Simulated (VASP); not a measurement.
# InAs (F-43m) in VASP: further runs

InAs is run at these levels: PBEsol; tasks: single point.

All numbers are computed with VASP 6.6.1; they aren't measurements. Logs are shortened: lines on timing, memory, paths and dates and some standing lists are left out, and cuts for length are marked.

**1. The cell of the first run**

Symmetry: F-43m, No. 216, cubic system. The conventional cell has a = 6.087 Å, b = 6.087 Å, c = 6.087 Å, α = 90.00°, β = 90.00°, γ = 90.00°. Within 3.5 Å of In (site symmetry -43m) lie 4 As at 2.64 Å. Within 3.5 Å of As (site symmetry -43m) lie 4 In at 2.64 Å.

**2. Single point, PBEsol**

INCAR

```
SYSTEM = InAs
  PREC = Accurate
  ENCUT = 500
  EDIFF = 1E-6
  ISMEAR = 0
  SIGMA = 0.01
  LREAL = .FALSE.
  LASPH = .TRUE.
  NELM = 120
  ALGO = Normal
  ISIF = 2
  LWAVE = .FALSE.
  LCHARG = .FALSE.
  GGA = PS
  NBANDS = 16
  GGA_COMPAT = .FALSE.
```

KPOINTS

```
regular mesh
0
G
  10 10 10
  0 0 0
```

POSCAR

```
InAs
1.0
    0.0000000000      3.0436151015      3.0436151015
    3.0436151015      0.0000000000      3.0436151015
    3.0436151015      3.0436151015      0.0000000000
In As
1 1
Direct
    0.0000000000      0.0000000000      0.0000000000
    0.2500000000      0.2500000000      0.2500000000
```

Potentials or basis: VASP PAW PBE potentials, release 64 (In_d, As).

Launch:

```sh
$ cat potpaw_PBE.64/In_d/POTCAR potpaw_PBE.64/As/POTCAR > POTCAR
$ mpirun -np 1 vasp_std > vasp.out
```

OUTCAR:

```text
SYSTEM = InAs
   PREC = Accurate
   ENCUT = 500
   EDIFF = 1E-6
   ISMEAR = 0
   LREAL = .FALSE.
   LASPH = .TRUE.
   NELM = 120
   ISIF = 2
   GGA = PS

 ion  position               nearest neighbor table
   1  0.000  0.000  0.000-   2 2.64   2 2.64   2 2.64   2 2.64
   2  0.250  0.250  0.250-   1 2.64   1 2.64   1 2.64   1 2.64

  LATTYP: Found a face centered cubic cell.
 ALAT       =     6.0872302030

  Lattice vectors:

 A1 = (   0.0000000000,   3.0436151015,   3.0436151015)
 A2 = (   3.0436151015,   0.0000000000,   3.0436151015)
 A3 = (   3.0436151015,   3.0436151015,   0.0000000000)

Analysis of symmetry for initial positions (statically):
=====================================================================
 Subroutine PRICEL returns:
 Original cell was already a primitive cell.

 Routine SETGRP: Setting up the symmetry group for a
 face centered cubic supercell.

 Subroutine GETGRP returns: Found 24 space group operations
 (whereof 24 operations were pure point group operations)
 out of a pool of 48 trial point group operations.

The static configuration has the point symmetry T_d .

Analysis of symmetry for dynamics (positions and initial velocities):
=====================================================================
 Subroutine PRICEL returns:
 Original cell was already a primitive cell.

 Routine SETGRP: Setting up the symmetry group for a
 face centered cubic supercell.

 Subroutine GETGRP returns: Found 24 space group operations
 (whereof 24 operations were pure point group operations)
 out of a pool of 48 trial point group operations.

The dynamic configuration has the point symmetry T_d .

 Subroutine INISYM returns: Found 24 space group operations
 (whereof 24 operations are pure point group operations),
 and found     1 'primitive' translations

----------------------------------------------------------------------------------------

                                     Primitive cell

  volume of cell :      56.3896

  direct lattice vectors                    reciprocal lattice vectors
     0.000000000  3.043615101  3.043615101    -0.164278328  0.164278328  0.164278328
     3.043615101  0.000000000  3.043615101     0.164278328 -0.164278328  0.164278328
     3.043615101  3.043615101  0.000000000     0.164278328  0.164278328 -0.164278328

  length of vectors
     4.304321755  4.304321755  4.304321755     0.284538411  0.284538411  0.284538411

  position of ions in fractional coordinates (direct lattice)
     0.000000000  0.000000000  0.000000000
     0.250000000  0.250000000  0.250000000

  ion indices of the primitive-cell ions
   primitive index   ion index
                 1           1
                 2           2

----------------------------------------------------------------------------------------

 KPOINTS: regular mesh

Automatic generation of k-mesh.
 Grid dimensions read from file:
 generate k-points for:   10   10   10

 Generating k-lattice:

  Cartesian coordinates                     Fractional coordinates (reciprocal lattice)
    -0.016427833  0.016427833  0.016427833     0.100000000  0.000000000  0.000000000
     0.016427833 -0.016427833  0.016427833     0.000000000  0.100000000  0.000000000
     0.016427833  0.016427833 -0.016427833     0.000000000  0.000000000  0.100000000

  Length of vectors
     0.028453841  0.028453841  0.028453841

  Shift w.r.t. Gamma in fractional coordinates (k-lattice)
     0.000000000  0.000000000  0.000000000

 Subroutine IBZKPT returns following result:
 ===========================================

 Found     47 irreducible k-points:

 Following reciprocal coordinates:
            Coordinates               Weight
  0.000000  0.000000  0.000000      1.000000
  0.100000  0.000000  0.000000      8.000000
  0.200000  0.000000  0.000000      8.000000
  0.300000  0.000000  0.000000      8.000000
  0.400000  0.000000  0.000000      8.000000
  0.500000  0.000000  0.000000      4.000000
[... 16 lines left out ...]
  0.300000  0.300000  0.000000      6.000000
  0.400000  0.300000  0.000000     24.000000
 [... further k-points ...]
   k-points           NKPTS =     47   k-points in BZ     NKDIM =     47   number of bands    NBANDS=     16
   number of dos      NEDOS =    301   number of ions     NIONS =      2
   total plane-waves  NPLWV =  32768
   dimension x,y,z NGX =    32 NGY =   32 NGZ =   32
   dimension x,y,z NGXF=    64 NGYF=   64 NGZF=   64
   ions per type =               1   1
   NGX,Y,Z   is equivalent  to a cutoff of  12.36, 12.36, 12.36 a.u.
   NGXF,Y,Z  is equivalent  to a cutoff of  24.72, 24.72, 24.72 a.u.
 SYSTEM =  InAs
   PREC   = accura    normal or accurate (medium, high low for compatibility)
   ISTART =      0    job   : 0-new  1-cont  2-samecut
   ICHARG =      2    charge: 1-file 2-atom 10-const
   ISPIN  =      1    spin polarized calculation?
   LNONCOLLINEAR =      F non collinear calculations
   LSORBIT =      F    spin-orbit coupling
   LASPH  =      T    aspherical Exc in radial PAW
   ENCUT  =  500.0 eV  36.75 Ry    6.06 a.u.   7.85  7.85  7.85*2*pi/ulx,y,z
   NELM   =    120;   NELMIN=  2; NELMDL= -5     # of ELM steps
   EDIFF  = 0.1E-05   stopping-criterion for ELM
   LREAL  =      F    real-space projection
   EDIFFG = 0.1E-04   stopping-criterion for IOM
   NSW    =      0    number of steps for IOM
   IBRION =     -1    ionic relax: 0-MD 1-quasi-New 2-CG
   NFREE  =      0    steps in history (QN), initial steepest desc. (CG)
   ISIF   =      2    stress and relaxation
   ISYM   =      2    0-nonsym 1-usesym 2-fastsym
   POTIM  = 0.5000    time-step for ionic-motion
   TEBEG  =    0.0;   TEEND  =   0.0 temperature during run
   PSTRESS=    0.0 pullay stress
   NELECT =      18.0000    total number of electrons
   NUPDOWN=      -1.0000    fix difference up-down
   EMIN   =  10.00;   EMAX   =-10.00  energy-range for DOS
   EFERMI =   0.00;   METHOD = LEGACY
   ISMEAR =     0;   SIGMA  =   0.01  broadening in eV -4-tet -1-fermi 0-gaus
   EFERMI_NEDOS =   21; number of points for ismear=-14 and -15
   IALGO  =     38    algorithm
   IMIX   =      4    mixing-type and parameters
     AMIX     =   0.40;   BMIX     =  1.00
     AMIX_MAG =   1.60;   BMIX_MAG =  1.00
  volume/ion in A,a.u.               =      28.19       190.27
  Fermi-wavevector in a.u.,A,eV,Ry     =   1.118835  2.114291 17.031652  1.251791
  Thomas-Fermi vector in A             =   2.255469
   LORBIT       =      0    0 simple, 1 ext, 2 COOP (PROOUT), +10 PAW based schemes
   GGA     = PS    functional components
   LHFCALC =     F    Hartree Fock is set to
   AEXX    =    0.0000 exact exchange contribution
   IVDW    =     0    specifies the selected vdW correction
   LEPSILON=     F    determine dielectric tensor
   LRPA    =     F    only Hartree local field effects (RPA)
 non-spin polarized calculation
 Gauss-broadening in eV      SIGMA  =   0.01
  energy-cutoff  :      500.00
  volume of cell :       56.39
 maximum number of plane-waves:      1459
   NGX = 15   NGY = 15   NGZ = 15

 number of electron      17.9999992 magnetization

 Free energy of the ion-electron system (eV)
  ---------------------------------------------------
  ext. energy  EPLUGINS =         0.00000000
  ---------------------------------------------------
  free energy    TOTEN  =        -8.48977207 eV

  energy without entropy =       -8.48975664  energy(sigma->0) =       -8.48976435

 E-fermi :   4.1767     XC(G=0):  -9.1979

 val. band max:        4.1736302477   @ k =   0.0000   0.0000   0.0000
 cond. band min:       5.0058951949   @ k =   0.5000   0.0000   0.0000
 fundamental gap:      0.8322649472
 Fermi energy:         4.1766758079

 k-point     1 :       0.0000    0.0000    0.0000
  band No.  band energies     occupation
      1     -10.1184      2.00000
      2     -10.1184      2.00000
      3     -10.1184      2.00000
      4      -9.9986      2.00000
      5      -9.9986      2.00000
      6      -7.5893      2.00000
[... 8 lines left out ...]
     15      13.7878      0.00000
     16      13.7878      0.00000

 k-point     2 :       0.1000    0.0000    0.0000
  band No.  band energies     occupation
      1     -10.1310      2.00000
      2     -10.1148      2.00000
      3     -10.1148      2.00000
      4      -9.9987      2.00000
      5      -9.9987      2.00000
      6      -7.4879      2.00000
[... 8 lines left out ...]
     15      13.0625      0.00000
     16      13.0625      0.00000

 k-point     3 :       0.2000    0.0000    0.0000
  band No.  band energies     occupation
      1     -10.1624      2.00000
      2     -10.1059      2.00000
      3     -10.1059      2.00000
      4      -9.9983      2.00000
      5      -9.9983      2.00000
      6      -7.2005      2.00000
[... 8 lines left out ...]
     15      12.6055      0.00000
     16      12.6055      0.00000

 k-point     4 :       0.3000    0.0000    0.0000
  band No.  band energies     occupation
      1     -10.1987      2.00000
      2     -10.0965      2.00000
      3     -10.0965      2.00000
      4      -9.9961      2.00000
      5      -9.9961      2.00000
      6      -6.7825      2.00000
[... 8 lines left out ...]
     15      12.8880      0.00000
     16      12.8880      0.00000

 k-point     5 :       0.4000    0.0000    0.0000
  band No.  band energies     occupation
      1     -10.2263      2.00000
      2     -10.0904      2.00000
      3     -10.0904      2.00000
      4      -9.9927      2.00000
      5      -9.9927      2.00000
      6      -6.3598      2.00000
[... 8 lines left out ...]
     15      13.8595      0.00000
     16      13.8595      0.00000

 k-point     6 :       0.5000    0.0000    0.0000
  band No.  band energies     occupation
      1     -10.2366      2.00000
      2     -10.0885      2.00000
      3     -10.0885      2.00000
      4      -9.9910      2.00000
      5      -9.9910      2.00000
      6      -6.1648      2.00000
[... 8 lines left out ...]
     15      14.7968      0.00000
     16      14.7968      0.00000

 k-point     7 :       0.1000    0.1000    0.0000
  band No.  band energies     occupation
      1     -10.1390      2.00000
      2     -10.1113      2.00000
      3     -10.1113      2.00000
      4     -10.0013      2.00000
      5      -9.9965      2.00000
      6      -7.4543      2.00000
[... 8 lines left out ...]
     15      12.3609      0.00000
     16      13.8957      0.00000

 k-point     8 :       0.2000    0.1000    0.0000
  band No.  band energies     occupation
      1     -10.1647      2.00000
      2     -10.1039      2.00000
      3     -10.1023      2.00000
      4     -10.0036      2.00000
      5      -9.9945      2.00000
      6      -7.2291      2.00000
[... 8 lines left out ...]
     15      13.1539      0.00000
     16      13.5176      0.00000

 k-point     9 :       0.3000    0.1000    0.0000
  band No.  band energies     occupation
      1     -10.1969      2.00000
      2     -10.0959      2.00000
      3     -10.0923      2.00000
      4     -10.0037      2.00000
      5      -9.9922      2.00000
      6      -6.8522      2.00000
[... 8 lines left out ...]
     15      13.1716      0.00000
     16      13.5685      0.00000
[... 172 lines left out ...]
 k-point    19 :       0.5000    0.2000    0.0000
  band No.  band energies     occupation
      1     -10.2499      2.00000
      2     -10.0785      2.00000
      3     -10.0707      2.00000
      4     -10.0068      2.00000
      5      -9.9878      2.00000
      6      -6.0176      2.00000
[... 8 lines left out ...]
     15      14.7631      0.00000
     16      14.9659      0.00000

 k-point    20 :      -0.4000    0.2000    0.0000
  band No.  band energies     occupation
      1     -10.2485      2.00000
      2     -10.0802      2.00000
      3     -10.0729      2.00000
      4     -10.0004      2.00000
      5      -9.9932      2.00000
      6      -5.9645      2.00000
[... 8 lines left out ...]
     15      13.5337      0.00000
     16      14.5418      0.00000

 k-point    21 :      -0.3000    0.2000    0.0000
  band No.  band energies     occupation
      1     -10.2339      2.00000
      2     -10.0832      2.00000
      3     -10.0800      2.00000
      4      -9.9994      2.00000
      5      -9.9958      2.00000
      6      -6.2381      2.00000
[... 8 lines left out ...]
     15      13.6230      0.00000
     16      14.9988      0.00000

 k-point    22 :      -0.2000    0.2000    0.0000
  band No.  band energies     occupation
      1     -10.2101      2.00000
      2     -10.0910      2.00000
      3     -10.0883      2.00000
      4     -10.0025      2.00000
      5      -9.9940      2.00000
      6      -6.6404      2.00000
[... 8 lines left out ...]
     15      13.8143      0.00000
     16      14.5740      0.00000

 k-point    23 :       0.3000    0.3000    0.0000
  band No.  band energies     occupation
      1     -10.2407      2.00000
      2     -10.0687      2.00000
      3     -10.0687      2.00000
      4     -10.0210      2.00000
      5      -9.9844      2.00000
      6      -6.5125      2.00000
[... 8 lines left out ...]
     15      14.7156      0.00000
     16      15.8065      0.00000

 k-point    24 :       0.4000    0.3000    0.0000
  band No.  band energies     occupation
      1     -10.2604      2.00000
      2     -10.0617      2.00000
      3     -10.0594      2.00000
      4     -10.0237      2.00000
      5      -9.9822      2.00000
      6      -6.1739      2.00000
[... 8 lines left out ...]
     15      15.1767      0.00000
     16      16.0089      0.00000

 [... further k-points ...]
[... 5 lines left out ...]
  --------------------------------------------------------------------------------------
  -------------------------------------------------------------------------------------
  Total        0.0301155      0.0301155      0.0301155     -0.0000000     -0.0000000      0.0000000
  in kB        0.8556597      0.8556597      0.8556597     -0.0000000     -0.0000000      0.0000000
  external PRESSURE =       0.8556597 kB  Pullay stress =       0.0000000 kB

 VOLUME and BASIS-vectors are now :
 -----------------------------------------------------------------------------
  energy-cutoff  :      500.00
  volume of cell :       56.39
      direct lattice vectors                 reciprocal lattice vectors
     0.000000000  3.043615101  3.043615101    -0.164278328  0.164278328  0.164278328
     3.043615101  0.000000000  3.043615101     0.164278328 -0.164278328  0.164278328
     3.043615101  3.043615101  0.000000000     0.164278328  0.164278328 -0.164278328

 POSITION                                       TOTAL-FORCE (eV/Angst)
 -----------------------------------------------------------------------------------
      0.00000      0.00000      0.00000         0.000000      0.000000      0.000000
      1.52181      1.52181      1.52181        -0.000000     -0.000000     -0.000000
 -----------------------------------------------------------------------------------
    total drift:                               -0.000000     -0.000000     -0.000000

  FREE ENERGIE OF THE ION-ELECTRON SYSTEM (eV)
  ---------------------------------------------------
  free  energy   TOTEN  =        -8.4897720667 eV

  energy  without entropy=       -8.4897566404  energy(sigma->0) =       -8.48976435
```

Run time: 46 s. Hardware: 1 thread of Intel Xeon 8481C, shared host; peak memory 0.2 GiB.

Results:

| Item | Value |
| --- | --- |
| Free energy | -8.4898 eV |
| Pressure | 0.1 GPa |
| Band gap on the k mesh | zero (filled and empty bands touch) |

Caveat: semilocal functionals underestimate gaps, and a narrow one can read as zero; the PAW data sets were made with another functional, which shifts forces and pressure a little; spin-orbit coupling is left out, which moves the levels of the heavy elements.

**3. Single point, PBEsol**

INCAR

```
SYSTEM = InAs
ALGO = Normal
EDIFF = 1E-6
ENCUT = 500
GGA = PS
GGA_COMPAT = .False.
ISIF = 2
ISMEAR = 0
LASPH = .True.
LCHARG = .False.
LREAL = .False.
LWAVE = .False.
NBANDS = 16
NELM = 120
PREC = Accurate
SIGMA = 0.1
```

KPOINTS

```
k-points
0
Gamma
  10 10 10
  0 0 0
```

POSCAR is that of step 2.

Potentials or basis: VASP PAW PBE potentials, release 64 (In_d, As).

Launch:

```sh
$ cat potpaw_PBE.64/In_d/POTCAR potpaw_PBE.64/As/POTCAR > POTCAR
$ mpirun -np 1 vasp_std > vasp.out
```

It took 34 s on 1 thread of Intel Xeon 8481C, shared host; peak memory 0.2 GiB.

The run converged. Its results:

* Free energy: -8.4899 eV
* Pressure: 0.1 GPa
* Band gap on the k mesh: zero (filled and empty bands touch)

Levels at points of the mesh, in eV from the Fermi level:
```csv
k point,band 7,band 8,band 9,band 10,band 11,band 12
"(0.00, 0.00, 0.00)",-0.43,-0.04,-0.04,-0.04,3.81,3.81
"(0.50, 0.00, 0.00)",-5.76,-1.01,-1.01,0.79,4.57,4.57
"(0.50, 0.50, 0.00)",-5.84,-2.32,-2.32,1.43,1.94,8.91
```

Caveat: semilocal functionals underestimate gaps, and a narrow one can read as zero; the PAW data sets were made with another functional, which shifts forces and pressure a little; spin-orbit coupling is left out, which moves the levels of the heavy elements.

The gap in the log of VASP goes by the Fermi energy; the results here count the filled bands.